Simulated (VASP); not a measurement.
A run of VASP 6.6.1 is set up as follows.

INCAR

```
PREC = Accurate
ENCUT = 820
EDIFF = 1E-6
ISMEAR = -1
SIGMA = 0.05
LREAL = F
LASPH = T
NELM = 200
ALGO = Normal
ISIF = 2
LWAVE = F
LCHARG = T
LMAXMIX = 4
LDAU = T
LDAUTYPE = 2
LDAUL = 2 -1
LDAUU = 5.3 0
LDAUJ = 0 0
LDAUPRINT = 1
GGA = PE
LELF = T
LVHAR = T
NBANDS = 33
GGA_COMPAT = F
```

The input KPOINTS:

```
regular mesh
0
Gamma
  10 10 5
```

File POSCAR:

```
CuO
1.0
    2.1043299663     -2.0921923962      0.1665425021
    2.1043299663      2.0921923962      0.1665425021
   -0.4129696765      0.0000000000      5.1606698927
Cu O
2 2
Direct
   -0.0057487282      0.4942454370      0.0018500978
    0.4942454370     -0.0057487282      0.5018500978
    0.4944922534      0.4940110377      0.2518499022
    0.4940110377      0.4944922534      0.7518499022
```

Potentials or basis: VASP PAW PBE potentials, release 64 (Cu_sv_GW, O).

Run with:

```sh
$ cat potpaw_PBE.64/Cu_sv_GW/POTCAR potpaw_PBE.64/O/POTCAR > POTCAR
$ mpirun -np 1 vasp_std > vasp.out
```

Problem. What does it give for the pressure?

Solution. -3.5 GPa.

Problem. Estimate the band gap on the k mesh.

Solution. Zero (bands 25 and 26 overlap by 0.93 eV).

Stress tensor (GPa, compression positive):
```
-3.47  0.00  0.03
 0.00 -3.37  0.00
 0.03  0.00 -3.71
```

Caveat: the cell stands under tension; U without spin polarisation on a metal has little footing.

Cost: the PBE+U single point behind this (4 atoms in its input) took 5 min (wall time) on one MPI rank of Intel Xeon Platinum 8488C (Sapphire Rapids). The host was shared, so the time is rough.
